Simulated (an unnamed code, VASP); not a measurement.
One calculation of CaMg, two programs

INCAR

```
SYSTEM = CaMg
PREC     = Accurate       ! precision mode
ENCUT    = 520            ! plane-wave cutoff, eV
EDIFF    = 1E-6           ! SCF threshold, eV
ISMEAR   = 0              ! smearing method
SIGMA    = 0.15           ! smearing width, eV
LREAL    = .FALSE.        ! projectors in reciprocal space
LASPH    = .TRUE.         ! aspherical terms in the spheres
NELM     = 60             ! most SCF steps
ALGO     = Fast           ! electronic algorithm
ISIF     = 2              ! what is computed and relaxed
LWAVE    = .FALSE.        ! write WAVECAR
LCHARG   = .FALSE.        ! write CHGCAR
GGA      = CA             ! functional
NBANDS   = 13             ! bands
```

Contents of KPOINTS:

```
Automatic mesh
0
G
  14 14 14
  0 0 0
```

File POSCAR:

```
CaMg
1.0
    3.8131223851      0.0000000000      0.0000000000
    0.0000000000      3.8131223851      0.0000000000
    0.0000000000      0.0000000000      3.3181790995
Ca Mg
1 1
Direct
    0.0000000000      0.0000000000      0.0000000000
    0.5000000000      0.5000000000      0.5000000000
```

Input for the unnamed code:

```yaml
crystal:
  lattice:
    - [3.8131223851, 0.0, 0.0]
    - [0.0, 3.8131223851, 0.0]
    - [0.0, 0.0, 3.3181790995]
  atoms:
    - { symbol: Ca, position: [0.0, 0.0, 0.0] }
    - { symbol: Mg, position: [0.5, 0.5, 0.5] }
basis:
  ecutwfc: 520.0
kpoints:
  mp_grid: { grid: [14, 14, 14] }
hamiltonian:
  xc: lda
scf:
  occupations: { method: gaussian, width: 0.15 }
output:
  forces: true
  stress: true
  eigenvalues: true
```

Alike in both runs: task single point; functional LDA; k mesh 14 × 14 × 14; occupations gaussian, width 0.15 eV; no spin polarisation.

```csv
,VASP,unnamed code
version,VASP 6.6.1,unnamed code
potentials or method,"VASP PAW LDA potentials, release 64 (Ca_sv, Mg)","scalar-relativistic, plane waves, PAW"
plane-wave cutoff (eV),520,520
valence electrons in the cell,12,20
```

VASP gave:

| Quantity | Value |
| --- | --- |
| gap on the k mesh at the Fermi level (eV) | none |
| pressure (GPa) | 6.7 |
| traceless stress, the component that is largest in VASP (GPa) | 2.10 |

Task: Estimate the unnamed code's values.

Result: gap on the k mesh at the Fermi level (eV): none; pressure (GPa): 6.8; traceless stress, the component that is largest in VASP (GPa): 2.09.

LDA's correlation is that of Perdew and Zunger in VASP and of Perdew and Wang (1992) in the unnamed code. A gap of «none» marks a metal or a gap that the smearing closes. VASP's potentials hold 12 valence electrons a cell and the unnamed code's 20, so a difference there can come from the potentials and not from the codes.

Cost of the runs:

- unnamed code: 7.2 s of wall time on 1 thread of an Intel Xeon Platinum 8488C (Sapphire Rapids), started by `dft run input.yaml --threads 1 --pin off --max-ram 2048MiB --backend cpu --events-out ev --progress --plain --runs-dir out`.

Each time is that of a single run on a shared host, so it is rough. A time includes anything else that the run computed. The unnamed code was a development build. These times show the scale of the cost.
